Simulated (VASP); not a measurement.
Set up this calculation in VASP 6.6.1, as the native input.

```
Task                   : single point
Functional             : PBE
Potentials or basis    : VASP PAW PBE potentials, release 64 (Sn_d, Pb_d, O)
Cutoff                 : 520 eV
k mesh                 : 8 × 8 × 8
Occupations            : gaussian, width 0.02 eV
Spin                   : no spin polarisation
Dipole correction      : no
Further INCAR settings : ALGO = Normal; EDIFF = 1e-07; NBANDS = 50
```

The structure of SnPb3O4 lies in POSCAR:

```
SnPb3O4
1.0
   -2.8305158839      2.8305158839      5.4196776375
    2.8305158839     -2.8305158839      5.4196776375
    2.8305158839      2.8305158839     -5.4196776375
Sn Pb O
1 3 4
Direct
    0.8505703064      0.8505703064      0.0000000000
    0.6381622794      0.1381622794      0.5000000000
    0.1381622794      0.6381622794      0.5000000000
    0.3627137093      0.3627137093      0.0000000000
    0.9971774937      0.9971774937      0.4891592746
    0.5080182191      0.5080182191      0.5108407254
    0.9971774937      0.5080182191      0.0000000000
    0.5080182191      0.9971774937      0.0000000000
```

One way to write it, as run:

INCAR

```
SYSTEM = SnPb3O4
PREC = Accurate
ENCUT = 520
EDIFF = 1E-7
ISMEAR = 0
SIGMA = 0.02
LREAL = .FALSE.
LASPH = .TRUE.
NELM = 100
ALGO = Normal
ISIF = 2
LWAVE = .FALSE.
LCHARG = .FALSE.
GGA = PE
NBANDS = 50
```

KPOINTS

```
Automatic mesh
0
G
  8 8 8
  0 0 0
```

Potentials or basis: VASP PAW PBE potentials, release 64 (Sn_d, Pb_d, O).

The run is started by

```bash
$ cat potpaw_PBE.64/Sn_d/POTCAR potpaw_PBE.64/Pb_d/POTCAR potpaw_PBE.64/O/POTCAR > POTCAR
$ mpirun -np 1 vasp_std > vasp.out
```

It gave:

```yaml
Pressure: 0.1 GPa
Largest_force: 0.068 eV/Å
Band_gap_on_the_k_mesh: 1.33 eV (least direct gap 1.79 eV)
```

Caveat: spin-orbit coupling is left out, which moves the levels of the heavy elements.

Wall time 7.4 min on 1 thread of Intel(R) Xeon(R) Platinum 8559C (Emerald Rapids), with other jobs on the host, peak memory 0.63 GiB.
